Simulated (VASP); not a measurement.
# SnSe (R-3m) in VASP: single point with r2SCAN

Aim: the single point of SnSe with r2SCAN.

Program: VASP 6.6.1. These are calculated values, not measurements. Logs are shortened: lines on timing, memory, paths and dates and some standing lists are left out, and cuts for length are marked.

## (1) The cell of the first run

It takes space group R-3m (No. 166, trigonal). The conventional cell has a = 4.150 Å, b = 4.150 Å, c = 10.948 Å, α = 90.00°, β = 90.00°, γ = 120.00°. Within 4.4 Å of Sn (site symmetry -3m) lie 6 Se at 3.01 Å and 12 Sn at 4.15 to 4.37 Å. Se (site symmetry -3m) has 6 Sn at 3.01 Å and 12 Se at 4.15 to 4.37 Å within 4.4 Å.

## (2) Single point, r2SCAN

POSCAR

```
SnSe
1.0
    0.1505000000      3.0852500000      3.0852500000
    3.0852500000      0.1505000000      3.0852500000
    3.0852500000      3.0852500000      0.1505000000
Sn Se
1 1
Direct
    0.0000000000      0.0000000000      0.0000000000
    0.5000000000      0.5000000000      0.5000000000
```

INCAR.step1

```
PREC = Accurate ; ENCUT = 550
ISMEAR = 0 ; SIGMA = 0.05
LREAL = F ; LASPH = T
NELM = 120 ; NBANDS = 17
GGA = PE ; ALGO = Normal
EDIFF = 1E-5 ; LWAVE = T
LCHARG = F ; GGA_COMPAT = F
```

INCAR.step2

```
PREC = Accurate ; ENCUT = 550
EDIFF = 1E-6 ; ISMEAR = 0
SIGMA = 0.05 ; LREAL = F
LASPH = T ; NELM = 120
ALGO = Normal ; ISIF = 2
LWAVE = F ; LCHARG = F
METAGGA = R2SCAN ; LMIXTAU = T
NBANDS = 17 ; ISTART = 1
GGA_COMPAT = F
```

KPOINTS

```
Automatic mesh
0
Gamma
  6 6 6
```

Potentials or basis: VASP PAW PBE potentials, release 64 (Sn_d, Se).

Run with:

```sh
$ cat potpaw_PBE.64/Sn_d/POTCAR potpaw_PBE.64/Se/POTCAR > POTCAR
$ cp INCAR.step1 INCAR
$ mpirun -np 1 vasp_std > vasp.out
$ cp INCAR.step2 INCAR
$ mpirun -np 1 vasp_std > vasp.out
```

OUTCAR:

```text
PREC = Accurate
   ENCUT = 550
   EDIFF = 1E-6
   ISMEAR = 0
   LREAL = F
   LASPH = T
   NELM = 120
   ISIF = 2
   METAGGA = R2SCAN
   ISTART = 1

 ion  position               nearest neighbor table
   1  0.000  0.000  0.000-   2 3.01   2 3.01   2 3.01   2 3.01   2 3.01   2 3.01
   2  0.500  0.500  0.500-   1 3.01   1 3.01   1 3.01   1 3.01   1 3.01   1 3.01

  LATTYP: Found a trigonal (rhomboedric) cell.
 ALAT       =     4.3657972210
 COS(alpha) =     0.5481283422

  Lattice vectors:

 A1 = (   0.1505000000,   3.0852500000,   3.0852500000)
 A2 = (   3.0852500000,   0.1505000000,   3.0852500000)
 A3 = (   3.0852500000,   3.0852500000,   0.1505000000)

Analysis of symmetry for initial positions (statically):
=====================================================================
 Subroutine PRICEL returns:
 Original cell was already a primitive cell.

 Routine SETGRP: Setting up the symmetry group for a
 trigonal (rhombohedral) supercell.

 Subroutine GETGRP returns: Found 12 space group operations
 (whereof 12 operations were pure point group operations)
 out of a pool of 12 trial point group operations.

The static configuration has the point symmetry D_3d.

Analysis of symmetry for dynamics (positions and initial velocities):
=====================================================================
 Subroutine PRICEL returns:
 Original cell was already a primitive cell.

 Routine SETGRP: Setting up the symmetry group for a
 trigonal (rhombohedral) supercell.

 Subroutine GETGRP returns: Found 12 space group operations
 (whereof 12 operations were pure point group operations)
 out of a pool of 12 trial point group operations.

The dynamic configuration has the point symmetry D_3d.

 Subroutine INISYM returns: Found 12 space group operations
 (whereof 12 operations are pure point group operations),
 and found     1 'primitive' translations

----------------------------------------------------------------------------------------

                                     Primitive cell

  volume of cell :      54.4412

  direct lattice vectors                    reciprocal lattice vectors
     0.150500000  3.085250000  3.085250000    -0.174428746  0.166315781  0.166315781
     3.085250000  0.150500000  3.085250000     0.166315781 -0.174428746  0.166315781
     3.085250000  3.085250000  0.150500000     0.166315781  0.166315781 -0.174428746

  length of vectors
[... 80 lines left out ...]
   ENCUT  =  550.0 eV  40.42 Ry    6.36 a.u.   8.35  8.35  8.35*2*pi/ulx,y,z
   NELM   =    120;   NELMIN=  2; NELMDL=  0     # of ELM steps
   EDIFF  = 0.1E-05   stopping-criterion for ELM
   LREAL  =      F    real-space projection
   EDIFFG = 0.1E-04   stopping-criterion for IOM
   NSW    =      0    number of steps for IOM
   IBRION =     -1    ionic relax: 0-MD 1-quasi-New 2-CG
   NFREE  =      0    steps in history (QN), initial steepest desc. (CG)
   ISIF   =      2    stress and relaxation
   ISYM   =      2    0-nonsym 1-usesym 2-fastsym
   POTIM  = 0.5000    time-step for ionic-motion
   TEBEG  =    0.0;   TEEND  =   0.0 temperature during run
   PSTRESS=    0.0 pullay stress
   NELECT =      20.0000    total number of electrons
   NUPDOWN=      -1.0000    fix difference up-down
   EMIN   =  10.00;   EMAX   =-10.00  energy-range for DOS
   EFERMI =   0.00;   METHOD = LEGACY
   ISMEAR =     0;   SIGMA  =   0.05  broadening in eV -4-tet -1-fermi 0-gaus
   EFERMI_NEDOS =   21; number of points for ismear=-14 and -15
   IALGO  =     38    algorithm
   IMIX   =      4    mixing-type and parameters
     AMIX     =   0.40;   BMIX     =  1.00
     AMIX_MAG =   1.60;   BMIX_MAG =  1.00
  volume/ion in A,a.u.               =      27.22       183.69
  Fermi-wavevector in a.u.,A,eV,Ry     =   1.172489  2.215683 18.704348  1.374731
  Thomas-Fermi vector in A             =   2.308917
   LORBIT       =      0    0 simple, 1 ext, 2 COOP (PROOUT), +10 PAW based schemes
   METAGGA = R2SCAN    functional components
   LHFCALC =     F    Hartree Fock is set to
   AEXX    =    0.0000 exact exchange contribution
   IVDW    =     0    specifies the selected vdW correction
   LEPSILON=     F    determine dielectric tensor
   LRPA    =     F    only Hartree local field effects (RPA)
 non-spin polarized calculation
 Gauss-broadening in eV      SIGMA  =   0.05
  energy-cutoff  :      550.00
  volume of cell :       54.44
 maximum number of plane-waves:      1610
 NGX is ok and might be reduce to    36

 number of electron      20.0000001 magnetization

 Free energy of the ion-electron system (eV)
  ---------------------------------------------------
  ext. energy  EPLUGINS =         0.00000000
  ---------------------------------------------------
  free energy    TOTEN  =       -39.86800214 eV

  energy without entropy =      -39.86764482  energy(sigma->0) =      -39.86782348

 E-fermi :   6.0179     XC(G=0): -10.2055

 val. band max:        5.4752228275   @ k =   0.5000   0.0000   0.0000
 cond. band min:       6.0331470575   @ k =   0.5000   0.0000   0.0000
 fundamental gap:      0.5579242301
 Fermi energy:         6.0179115216

 k-point     1 :       0.0000    0.0000    0.0000
  band No.  band energies     occupation
      1     -16.8414      2.00000
      2     -16.8414      2.00000
      3     -16.8360      2.00000
      4     -16.8326      2.00000
      5     -16.8326      2.00000
      6      -9.0065      2.00000
[... 457 lines left out ...]
      4     -16.8240      2.00000
      5     -16.8170      2.00000
      6      -7.7065      2.00000
[... 9 lines left out ...]
     16      16.9878      0.00000
     17      18.8821      0.00000

 [... further k-points ...]

------------------------ aborting loop because EDIFF is reached ----------------------------------------

  FORCE on cell =-STRESS in cart. coord.  units (eV):
  Direction    XX          YY          ZZ          XY          YZ          ZX
  --------------------------------------------------------------------------------------
  -------------------------------------------------------------------------------------
  Total       -0.1155185     -0.1155185     -0.1155185     -0.3159921     -0.3159921     -0.3159921
  in kB       -3.3996506     -3.3996506     -3.3996506     -9.2994823     -9.2994823     -9.2994823
  external PRESSURE =      -3.3996506 kB  Pullay stress =       0.0000000 kB

 VOLUME and BASIS-vectors are now :
 -----------------------------------------------------------------------------
  energy-cutoff  :      550.00
  volume of cell :       54.44
      direct lattice vectors                 reciprocal lattice vectors
     0.150500000  3.085250000  3.085250000    -0.174428746  0.166315781  0.166315781
     3.085250000  0.150500000  3.085250000     0.166315781 -0.174428746  0.166315781
     3.085250000  3.085250000  0.150500000     0.166315781  0.166315781 -0.174428746

 POSITION                                       TOTAL-FORCE (eV/Angst)
 -----------------------------------------------------------------------------------
      0.00000      0.00000      0.00000        -0.000000      0.000000     -0.000000
      3.16050      3.16050      3.16050         0.000000     -0.000000      0.000000
 -----------------------------------------------------------------------------------
    total drift:                               -0.000000      0.000000      0.000000

  FREE ENERGIE OF THE ION-ELECTRON SYSTEM (eV)
  ---------------------------------------------------
  free  energy   TOTEN  =       -39.8680021436 eV

  energy  without entropy=      -39.8676448180  energy(sigma->0) =      -39.86782348
```

Run time: 2.2 min. Hardware: 1 thread of Intel Xeon (Emerald Rapids), shared host; peak memory 0.23 GiB.

What came out:

- Free energy: -39.8680 eV
- Pressure: -0.3 GPa
- Band gap on the k mesh: zero (bands 10 and 11 overlap by 0.11 eV)

Stress tensor (GPa, compression positive):
```
-0.34 -0.93 -0.93
-0.93 -0.34 -0.93
-0.93 -0.93 -0.34
```

Caveat: semilocal functionals underestimate gaps, and a narrow one can read as zero; the PAW data sets were made with another functional, which shifts forces and pressure a little; spin-orbit coupling is left out, which moves the levels of the heavy elements.

The gap in the log of VASP goes by the Fermi energy; the results here count the filled bands.